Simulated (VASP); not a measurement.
Wanted: the native input for a VASP 6.6.1 run.

```
Task                   : single point
Functional             : RPBE
Potentials or basis    : VASP PAW PBE potentials, release 64 (Na_pv)
Cutoff                 : 520 eV
k mesh                 : 11 × 11 × 6
Occupations            : fermi-dirac, width 0.1 eV
Spin                   : no spin polarisation
Dipole correction      : no
Further INCAR settings : ALGO = Normal; EDIFF = 1e-06; NBANDS = 14
```

The structure of Na lies in POSCAR:

```
Na
1.0
    3.8744238179      0.0000000000      0.0000000000
   -1.9372119089      3.3553494513      0.0000000000
    0.0000000000      0.0000000000      6.3272672787
Na
2
Direct
    0.3333333333      0.6666666667      0.2500000000
    0.6666666667      0.3333333333      0.7500000000
```

This isn't the form of Na at room conditions, which is bcc.

These files were run (other wordings do the same):

INCAR

```
PREC = Accurate ; ENCUT = 520
EDIFF = 1E-6 ; ISMEAR = -1
SIGMA = 0.1 ; LREAL = False
LASPH = True ; NELM = 100
ALGO = Normal ; ISIF = 2
LWAVE = False ; LCHARG = False
GGA = RP ; NBANDS = 14
```

KPOINTS

```
regular mesh
0
Gamma
  11 11 6
```

Potentials or basis: VASP PAW PBE potentials, release 64 (Na_pv).

Run with:

```console
$ cat potpaw_PBE.64/Na_pv/POTCAR > POTCAR
$ mpirun -np 1 vasp_std > vasp.out
```

It gave:

The pressure is -0.2 GPa and the band gap on the k mesh is zero (bands 7 and 8 overlap by 3.78 eV).

Caveat: the PAW data sets were made with another functional, which shifts forces and pressure a little.

Wall time 51 s on 1 thread of Oxide Virtual Turin-like Processor, with other jobs on the host, peak memory 0.18 GiB.
